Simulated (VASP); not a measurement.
Input of a VASP 6.6.1 run:

File INCAR:

```
SYSTEM = Li2S
PREC = Accurate
ENCUT = 750
EDIFF = 1E-7
ISMEAR = 0
SIGMA = 0.02
LREAL = .False.
LASPH = .True.
NELM = 120
ALGO = Normal
ISIF = 3
LWAVE = .False.
LCHARG = .False.
GGA = CA
IBRION = 2
NSW = 100
EDIFFG = -0.002
GGA_COMPAT = .False.
NELMIN = 4
```

Contents of KPOINTS:

```
regular mesh
0
Gamma
  8 8 8
  0 0 0
```

The input POSCAR:

```
Li2S
1.0
    0.0000000000      2.8351678400      2.8351678400
    2.8351678400      0.0000000000      2.8351678400
    2.8351678400      2.8351678400      0.0000000000
Li S
2 1
Direct
    0.7500000000      0.7500000000      0.7500000000
    0.2500000000      0.2500000000      0.2500000000
    0.0000000000      0.0000000000      0.0000000000
```

Potentials or basis: VASP PAW LDA potentials, release 64 (Li_sv, S).

Launch:

```sh
$ cat potpaw_LDA.64/Li_sv/POTCAR potpaw_LDA.64/S/POTCAR > POTCAR
$ mpirun -np 1 vasp_std > vasp.out
```

Task: What does it give for the relaxed cell?

Result: a = 3.934 Å, b = 3.934 Å, c = 3.934 Å, α = 60.00°, β = 60.00°, γ = 60.00°.

Task: What does it give for the band gap on the k mesh?

Result: 3.12 eV (least direct gap 4.44 eV).

Task: Predict the relaxed volume.

Result: 14.35 Å³/atom.

Task: Predict the space group after relaxing (to 0.1 Å).

Result: Fm-3m (No. 225).

The path:
| step | energy change (eV) | largest force (eV/Å) | pressure (GPa) | volume (Å³) |
| --- | --- | --- | --- | --- |
| 1 | 0.0000 | 0.0000 | -2.38 | 45.58 |
| 2 | -0.0160 | 0.0000 | -1.07 | 44.11 |
| 3 | -0.0196 | 0.0000 | -0.05 | 43.11 |
| 4 | -0.0196 | 0.0000 | 0.00 | 43.06 |

A k mesh can miss the band edges.

The LDA cell relaxation behind this (3 atoms in its input) needed 78 s of wall time on one MPI rank of Intel Xeon 8259CL. The host was shared, so the time is rough.
